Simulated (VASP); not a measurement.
**CuSi16 (a cell with a defect): relaxation of the atoms with PBE**

The system is CuSi16 (a cell with a defect).

```xyz
17
Lattice="0.0000 5.4300 5.4300 5.4300 0.0000 5.4300 5.4300 5.4300 0.0000" Properties=species:S:1:pos:R:3 pbc="T T T"
Si    0.0000    0.0000    0.0000
Si    1.3575    1.3575    1.3575
Si    2.7150    2.7150    0.0000
Si    4.0725    4.0725    1.3575
Si    2.7150    0.0000    2.7150
Si    4.0725    1.3575    4.0725
Si    5.4300    2.7150    2.7150
Si    6.7875    4.0725    4.0725
Si    0.0000    2.7150    2.7150
Si    1.3575    4.0725    4.0725
Si    2.7150    5.4300    2.7150
Si    4.0725    6.7875    4.0725
Si    2.7150    2.7150    5.4300
Si    4.0725    4.0725    6.7875
Si    5.4300    5.4300    5.4300
Si    6.7875    6.7875    6.7875
Cu    7.5129    7.4910    8.7610
```

```json
{
 "Program": "VASP 6.6.1",
 "Task": "relaxation of the atoms",
 "Functional": "PBE",
 "Potentials or basis": "VASP PAW PBE potentials, release 64 (Si, Cu)",
 "Cutoff": "520 eV",
 "k mesh": "2 × 2 × 2",
 "Occupations": "gaussian, width 0.05 eV",
 "Spin": "no spin polarisation",
 "Dipole correction": "no",
 "Charge": "1",
 "Further INCAR settings": "LREAL = Auto; ALGO = Normal; EDIFF = 1e-06; IBRION = 2; EDIFFG = -0.03; NSW = 80; NELECT = 74.0"
}
```

| Item | Value |
| --- | --- |
| Energy gained by relaxing | 38.8 meV/atom |
| Ionic steps | 41 |
| Largest force after relaxing | 0.021 eV/Å |

Forces on the atoms (eV/Å):
```
Si  -0.006 -0.010  0.011
Si  -0.002  0.001 -0.006
Si   0.004  0.004  0.007
Si   0.005  0.016  0.001
Si   0.007 -0.003  0.000
Si   0.001 -0.001  0.005
Si  -0.008 -0.006 -0.002
Si  -0.001 -0.015  0.001
Si  -0.012  0.002  0.002
Si   0.013 -0.001 -0.011
Si   0.001 -0.008 -0.003
Si  -0.007 -0.002 -0.001
Si   0.001  0.002  0.017
Si   0.011  0.013 -0.007
Si   0.001  0.000 -0.008
Si  -0.007 -0.009  0.000
Cu   0.001  0.018 -0.010
```

Step by step:
| step | energy change (eV) | largest force (eV/Å) | pressure (GPa) |
| --- | --- | --- | --- |
| 1 | 0.0000 | 1.9258 | 1.15 |
| 3 | -0.4361 | 0.6086 | 0.22 |
| 5 | -0.4863 | 0.3733 | 0.17 |
| 7 | -0.5183 | 0.3042 | 0.06 |
| 9 | -0.5720 | 0.1995 | -0.15 |
| 11 | -0.5943 | 0.2153 | -0.39 |
| 13 | -0.6073 | 0.1118 | -0.50 |
| 15 | -0.6099 | 0.1370 | -0.55 |
| 17 | -0.6130 | 0.1127 | -0.57 |
| 19 | -0.6136 | 0.1152 | -0.58 |
| 21 | -0.6192 | 0.1367 | -0.63 |
| 23 | -0.6223 | 0.1255 | -0.68 |
| 25 | -0.6319 | 0.0987 | -0.75 |
| 27 | -0.6383 | 0.1308 | -0.82 |
| 29 | -0.6383 | 0.2259 | -0.99 |
| 31 | -0.6474 | 0.1164 | -0.93 |
| 33 | -0.6518 | 0.0674 | -0.91 |
| 35 | -0.6547 | 0.0445 | -0.89 |
| 37 | -0.6563 | 0.0591 | -0.86 |
| 39 | -0.6581 | 0.0410 | -0.82 |
| 41 | -0.6593 | 0.0208 | -0.78 |

Final structure:
```
Si Cu
1.0
     0.00000    5.43000    5.43000
     5.43000    0.00000    5.43000
     5.43000    5.43000    0.00000
Si Cu
16 1
Direct
  0.99537 0.99426 0.01614
  0.12532 0.12538 0.12904
  0.00459 0.00517 0.50146
  0.12008 0.11996 0.64488
  0.01246 0.49793 0.99230
  0.12637 0.62159 0.12880
  0.00151 0.49132 0.50090
  0.14251 0.62171 0.61850
  0.49784 0.01317 0.99194
  0.62288 0.12629 0.12781
  0.49142 0.00210 0.49992
  0.62128 0.14351 0.61797
  0.49876 0.49872 0.98914
  0.63866 0.63923 0.08516
  0.51052 0.51156 0.45706
  0.61744 0.61774 0.61490
  0.77770 0.77910 0.65892
```

Levels at points of the mesh, in eV from the Fermi level:
```csv
k point,band 34,band 35,band 36,band 37,band 38,band 39,band 40,band 41
"(0.00, 0.00, 0.00)",-1.03,-0.63,-0.18,-0.06,0.06,0.38,0.59,0.61
"(0.50, 0.00, 0.00)",-0.95,-0.91,-0.85,-0.74,0.55,1.12,1.25,1.32
"(0.00, 0.50, 0.00)",-0.95,-0.90,-0.85,-0.75,0.54,1.13,1.25,1.32
"(0.00, 0.00, 0.50)",-0.91,-0.89,-0.63,-0.53,0.52,1.00,1.35,1.37
"(0.50, 0.50, 0.50)",-0.94,-0.89,-0.88,-0.80,0.51,1.14,1.24,1.31
"(0.50, 0.50, 0.00)",-1.51,-1.50,-1.42,-1.12,0.67,0.98,1.95,2.05
"(0.00, 0.50, 0.50)",-1.54,-1.47,-1.43,-1.09,0.66,0.98,1.94,2.06
"(0.50, 0.00, 0.50)",-1.54,-1.47,-1.43,-1.09,0.66,0.98,1.94,2.06
```

It took 50 min on 1 thread of Intel(R) Xeon(R) 6975P-C (Granite Rapids), on a shared host, peak memory 0.54 GiB.

Caveat: the k points lie up to 0.50 Å⁻¹ apart; the cell carries a net charge on a neutralising background, which shifts energy and pressure; the cell is charged against a uniform background, so pressure and absolute levels hang on convention.
